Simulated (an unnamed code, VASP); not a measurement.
# Two plane-wave programs on Ag

INCAR

```
SYSTEM = Ag
PREC     = Accurate       ! precision mode
ENCUT    = 520            ! plane-wave cutoff, eV
EDIFF    = 1E-7           ! SCF threshold, eV
ISMEAR   = -1             ! smearing method
SIGMA    = 0.1            ! smearing width, eV
LREAL    = .False.        ! projectors in reciprocal space
LASPH    = .True.         ! aspherical terms in the spheres
NELM     = 80             ! most SCF steps
ALGO     = Normal         ! electronic algorithm
ISIF     = 2              ! what is computed and relaxed
LWAVE    = .False.        ! write WAVECAR
LCHARG   = .False.        ! write CHGCAR
GGA      = CA             ! functional
NBANDS   = 12             ! bands
```

Contents of KPOINTS:

```
regular mesh
0
Gamma
  5 5 5
  0 0 0
```

POSCAR

```
Ag
1.0
    0.0000000000      1.9996579419      1.9996579419
    1.9996579419      0.0000000000      1.9996579419
    1.9996579419      1.9996579419      0.0000000000
Ag
1
Direct
    0.0000000000      0.0000000000      0.0000000000
```

Input for the unnamed code:

```yaml
crystal:
  lattice:
    - [0.0, 1.9996579419, 1.9996579419]
    - [1.9996579419, 0.0, 1.9996579419]
    - [1.9996579419, 1.9996579419, 0.0]
  atoms:
    - { symbol: Ag, position: [0.0, 0.0, 0.0] }
hamiltonian:
  xc: lda
  pseudopotentials:
    kind: paw
    paw:
      Ag: "pseudopotentials/Ag.paw"
basis:
  ecutwfc: 420
  fft_grid_basis: typed
kpoints:
  mp_grid: { grid: [5, 5, 5], shift: [0, 0, 0] }
magnetization:
  spin_polarized: false
scf:
  occupations: { method: fermi_dirac, width: 0.1 }
  lower_state_search: "off"
output:
  stress: true
```

Alike in both runs: task single point; functional LDA; k mesh 5 × 5 × 5; occupations fermi-dirac, width 0.1 eV; no spin polarisation.

|  | VASP | unnamed code |
| --- | --- | --- |
| version | VASP 6.6.1 | unnamed code |
| potentials or method | VASP PAW LDA potentials, release 64 (Ag), cutoff 520 eV | plane waves (420 eV) with PAW, scalar-relativistic |
| valence electrons in the cell | 11 | 19 |

```tsv
	VASP	unnamed code	unnamed code less VASP
pressure (GPa)	-0.6	-0.8	-0.14
```

LDA's correlation is that of Perdew and Zunger in VASP and of Perdew and Wang (1992) in the unnamed code. VASP's potentials hold 11 valence electrons a cell and the unnamed code's 19, so a difference there can come from the potentials and not from the codes.

The k mesh is coarse, so the values compare programs but aren't converged.

Time and hardware:

- unnamed code: 0.34 s of wall time on 2 threads of an Intel Xeon 6975P-C (Granite Rapids), started by `dft run input.yaml --threads 2 --pin off --max-ram 5120MiB --backend cpu --events-out ev --progress --plain --runs-dir out`.

Each run was timed once on a host shared with other jobs, which can slow it. A time includes anything else that the run computed. The unnamed code was a development build. These times show the scale of the cost.
